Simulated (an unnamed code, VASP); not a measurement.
Two plane-wave programs on Ag

```xyz
1
Lattice="0.0000 1.9409 2.0942 1.9409 0.0000 2.0942 1.9409 1.9409 0.0000" Properties=species:S:1:pos:R:3 pbc="T T T"
Ag    0.0000    0.0000    0.0000
```

Change from the starting cell: strain -0.050 along x and y, +0.025 along z, atoms carried along.

Alike in both runs: task single point; functional PBE; k mesh 20 × 20 × 20; occupations gaussian, width 0.15 eV; no spin polarisation.

```csv
,VASP,unnamed code
version,VASP 6.6.1,unnamed code
potentials or method,"VASP PAW PBE potentials, release 64 (Ag)","scalar-relativistic, plane waves, PAW"
plane-wave cutoff (eV),520,420
valence electrons in the cell,11,19
```

|  | VASP | unnamed code | unnamed code less VASP |
| --- | --- | --- | --- |
| gap on the k mesh at the Fermi level (eV) | none | none | - |
| pressure (GPa) | 16.0 | 16.3 | +0.30 |
| traceless stress, the component that is largest in VASP (GPa) | -3.47 | -3.50 | -0.024 |

A gap of «none» marks a metal or a gap that the smearing closes. With one functional, cell and mesh, what is left measures potentials, basis and numerics. VASP's potentials hold 11 valence electrons a cell and the unnamed code's 19, so a difference there can come from the potentials and not from the codes.

How long it took:

|  | VASP | unnamed code |
| --- | --- | --- |
| wall time | not given | 7.4 s |
| run on | 1 core | 1 thread |
| processor | Intel Xeon Platinum 8375C (Ice Lake) | Arm Neoverse V1 |
| launch command | `mpirun -np 1 vasp_std > vasp.out` | `dft run input.yaml --threads 1 --pin off --max-ram 2560MiB --backend cpu --events-out ev --progress --plain --runs-dir out` |

Each run was timed once on a host shared with other jobs, which can slow it. A run may also have computed things that aren't shown. The unnamed code was a development build.
